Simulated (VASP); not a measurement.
Input of a VASP 6.6.1 run:

The input INCAR:

```
PREC     = Accurate       # precision mode
ENCUT    = 520            # plane-wave cutoff, eV
EDIFF    = 1E-7           # SCF threshold, eV
ISMEAR   = 0              # smearing method
SIGMA    = 0.15           # smearing width, eV
LREAL    = False          # projectors in reciprocal space
LASPH    = True           # aspherical terms in the spheres
NELM     = 100            # most SCF steps
ALGO     = Normal         # electronic algorithm
ISIF     = 2              # what is computed and relaxed
LWAVE    = False          # write WAVECAR
LCHARG   = False          # write CHGCAR
GGA      = PS             # functional
IVDW     = 12             # dispersion correction
NBANDS   = 18             # bands
```

Contents of KPOINTS:

```
regular mesh
0
Gamma
  12 12 8
```

The input POSCAR:

```
PtSe2
1.0
    4.2996942953      0.0000000000      0.0000000000
   -2.1498471476      2.9951053492      0.0000000000
    0.0000000000      0.0000000000      4.6296715343
Pt Se
1 2
Direct
    0.0000000000      0.0000000000      0.0000000000
    0.3333333333      0.6666666667      0.2721511594
    0.6666666667      0.3333333333      0.7278488406
```

Potentials or basis: VASP PAW PBE potentials, release 64 (Pt, Se).

Launch:

```console
$ cat potpaw_PBE.64/Pt/POTCAR potpaw_PBE.64/Se/POTCAR > POTCAR
$ mpirun -np 1 vasp_std > vasp.out
```

Q: Estimate the largest force.

A: 0.854 eV/Å.

Q: Estimate the dispersion energy per atom.

A: -0.436 eV.

Stress tensor (GPa, compression positive):
```
-21.44   0.00   0.00
  0.00  10.53  11.01
  0.00  11.01  -0.86
```

Caveat: the cell differs from its parent crystal (normal strain along x +0.1500, normal strain along y -0.0750); the stress differs along the axes, from -21 to 11 GPa; the PAW data sets were made with another functional, which shifts forces and pressure a little.

Run time: the PBEsol+D3(BJ) single point behind this (3 atoms in its input) took 97 s of wall time on one MPI rank of Intel Xeon 6975P-C (Granite Rapids). The host was shared with other jobs.
